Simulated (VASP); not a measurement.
Here is a VASP 6.6.1 calculation.

File INCAR:

```
SYSTEM = PtSeO
  PREC = Accurate
  ENCUT = 520
  EDIFF = 1E-7
  ISMEAR = -1
  SIGMA = 0.02
  LREAL = .FALSE.
  LASPH = .TRUE.
  NELM = 60
  ALGO = Normal
  ISIF = 2
  LWAVE = .FALSE.
  LCHARG = .TRUE.
  LDIPOL = .TRUE.
  IDIPOL = 3
  DIPOL = 0.5 0.5 0.307
  GGA = PE
  LELF = .TRUE.
  LVHAR = .TRUE.
  LVACPOTAV = .TRUE.
  NBANDS = 18
```

File KPOINTS:

```
regular mesh
0
G
  12 12 1
  0 0 0
```

POSCAR

```
PtSeO
1.0
    3.2660151043      0.0000000000      0.0000000000
   -1.6330075521      2.8284520495      0.0000000000
    0.0000000000      0.0000000000     29.2963762120
Pt O Se
1 1 1
Direct
    0.0000000000      0.0000000000      0.3119834888
    0.3333333333      0.6666666667      0.3471299403
    0.6666666667      0.3333333333      0.2625022618
```

Potentials or basis: VASP PAW PBE potentials, release 64 (Pt, O, Se).

The run is started by

```bash
$ cat potpaw_PBE.64/Pt/POTCAR potpaw_PBE.64/O/POTCAR potpaw_PBE.64/Se/POTCAR > POTCAR
$ mpirun -np 1 vasp_std > vasp.out
```

(1) What does it give for the band gap on the k mesh?

(2) What does it give for the largest force?

Answers

(1) 0.65 eV (least direct gap 1.04 eV).

(2) 0.493 eV/Å.

Caveat: the cell differs from its parent crystal (strain -5.0%); spin-orbit coupling is left out, which moves the levels of the heavy elements.

Cost: the PBE single point behind this (3 atoms in its input) took 3.6 min on one MPI rank of Intel Xeon 8259CL. The host was shared, so the time is rough.
